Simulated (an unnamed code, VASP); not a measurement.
## SiC: VASP beside the unnamed code

```
CELL_PARAMETERS angstrom
-3.09204 0.00000 0.00000
0.00000 0.00000 -5.07390
0.00000 -5.35556 0.00000
ATOMIC_POSITIONS crystal
Si 0.50876 0.99544 0.16667
Si 0.03800 0.99544 0.66667
Si 0.96200 0.49544 0.33333
Si 0.49124 0.49544 0.83333
C 0.46554 0.61956 0.16667
C 0.99180 0.61956 0.66667
C 0.00820 0.11956 0.33333
C 0.53446 0.11956 0.83333
```

Change from the starting cell: mode 4 frozen in at -0.114 Å and mode 5 at -0.038 Å (largest displacements).

Alike in both runs: task single point; functional PBE; k mesh 10 × 6 × 6; occupations gaussian, width 0.05 eV; no spin polarisation.

|  | VASP | unnamed code |
| --- | --- | --- |
| version | VASP 6.6.1 | unnamed code |
| potentials or method | VASP PAW PBE potentials, release 64 (Si, C) | scalar-relativistic, plane waves, PAW |
| plane-wave cutoff (eV) | 600 | 520 |
| valence electrons in the cell | 32 | 32 |

|  | VASP | unnamed code | unnamed code less VASP |
| --- | --- | --- | --- |
| gap on the k mesh at the Fermi level (eV) | 2.19 | 2.19 | +0.005 |
| least direct gap on the mesh (eV) | 2.69 | 2.69 | +0.004 |
| pressure (GPa) | -0.4 | -0.2 | +0.17 |
| traceless stress, the component that is largest in VASP (GPa) | -0.52 | -0.51 | +0.010 |
| rms of the force components (eV/Å) | 0.256 | 0.255 | -0.0007 |

Atom by atom the forces differ by 0.001 eV/Å (rms over components). The functional is the same, so the differences come from potentials, cutoffs and numerics.

How long it took:

- unnamed code: 32 s of wall time on 2 threads of an Arm Neoverse N1, started by `dft run input.yaml --threads 2 --pin off --max-ram 4096MiB --backend cpu --events-out ev --progress --plain --runs-dir out`.

Each time is that of a single run on a host shared with other jobs, which can slow it. A time includes anything else that the run computed. The unnamed code was a development build.
